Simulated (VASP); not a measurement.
A run of VASP 6.6.1:

File INCAR:

```
SYSTEM = H11C36N
  PREC = Accurate
  ENCUT = 520
  EDIFF = 1E-7
  ISMEAR = -1
  SIGMA = 0.05
  LREAL = Auto
  LASPH = .True.
  NELM = 80
  ALGO = Normal
  ISIF = 2
  LWAVE = .False.
  LCHARG = .False.
  GGA = PE
  NBANDS = 110
```

KPOINTS

```
Automatic mesh
0
Gamma
  2 2 1
  0 0 0
```

The input POSCAR:

```
H11C36N
1.0
    7.5731140000      0.0000000000      0.0000000000
    3.7865570000      6.5585090000      0.0000000000
    0.0000000000      0.0000000000     16.6764260000
H C N
11 36 1
Direct
    0.1111111721      0.1111110772      0.0599648870
    0.4444444614      0.1111110772      0.0599648870
    0.7777777507      0.1111110772      0.0599648870
    0.1111110586      0.4444444614      0.0599648870
    0.4444443479      0.4444444614      0.0599648870
    0.7777777693      0.4444444614      0.0599648870
    0.1111110772      0.7777778455      0.0599648870
    0.4444443665      0.7777778455      0.0599648870
    0.7777777879      0.7777778455      0.0599648870
    0.3517679574      0.8078999358      0.3846763089
    0.4772974039      0.5542035545      0.3895318457
    0.1111111721      0.1111110772      0.1259263226
    0.4444444614      0.1111110772      0.1259263226
    0.7777777507      0.1111110772      0.1259263226
    0.1111110586      0.4444444614      0.1259263226
    0.4444443479      0.4444444614      0.1259263226
    0.7777777693      0.4444444614      0.1259263226
    0.1111110772      0.7777778455      0.1259263226
    0.4444443665      0.7777778455      0.1259263226
    0.7777777879      0.7777778455      0.1259263226
   -0.1111110772      0.2222221545      0.1568253294
    0.2222222121      0.2222221545      0.1568253294
    0.5555556335      0.2222221545      0.1568253294
   -0.1111110586      0.5555555386      0.1568253294
    0.2222222307      0.5555555386      0.1568253294
    0.5555556521      0.5555555386      0.1568253294
   -0.1111111721      0.8888889228      0.1568253294
    0.2222222493      0.8888889228      0.1568253294
    0.5555555386      0.8888889228      0.1568253294
   -0.1114033024      0.2240811136      0.2587362544
    0.2232864230      0.2233045651      0.2556230574
    0.5572051623      0.2233091393      0.2607917308
   -0.1106944935      0.5577372845      0.2561828895
    0.2226846280      0.5566608203      0.2536599269
    0.5582338315      0.5556912402      0.2499615325
   -0.1113116388      0.8910043426      0.2601435104
    0.2221685758      0.8921748830      0.2510585302
    0.5557714143      0.8911659647      0.2600092490
    0.0004883418      0.0018947904      0.2725995966
    0.3330892549      0.0023419957      0.2751845629
    0.6672203972      0.0018063557      0.2782342571
    0.0006471338      0.3350410894      0.2714881474
    0.3344051927      0.3346629546      0.2717593686
    0.6671602538      0.3361413394      0.2759161945
    0.0007529452      0.6684470510      0.2727761332
    0.3367991861      0.6695893838      0.2828995254
    0.6675452818      0.6682018733      0.2720884559
    0.3448339037      0.6790801080      0.3700220299
```

Potentials or basis: VASP PAW PBE potentials, release 64 (H, C, N).

The run is started by

```bash
$ cat potpaw_PBE.64/H/POTCAR potpaw_PBE.64/C/POTCAR potpaw_PBE.64/N/POTCAR > POTCAR
$ mpirun -np 1 vasp_std > vasp.out
```

Hardware: 1 thread of Intel Xeon 8481C (shared host).

How long does it take, and how much memory?

Run time: 23 min on 1 thread of Intel Xeon 8481C, with other jobs on the host, peak memory 0.9 GiB. Counts: scf iterations 33, k points 4.
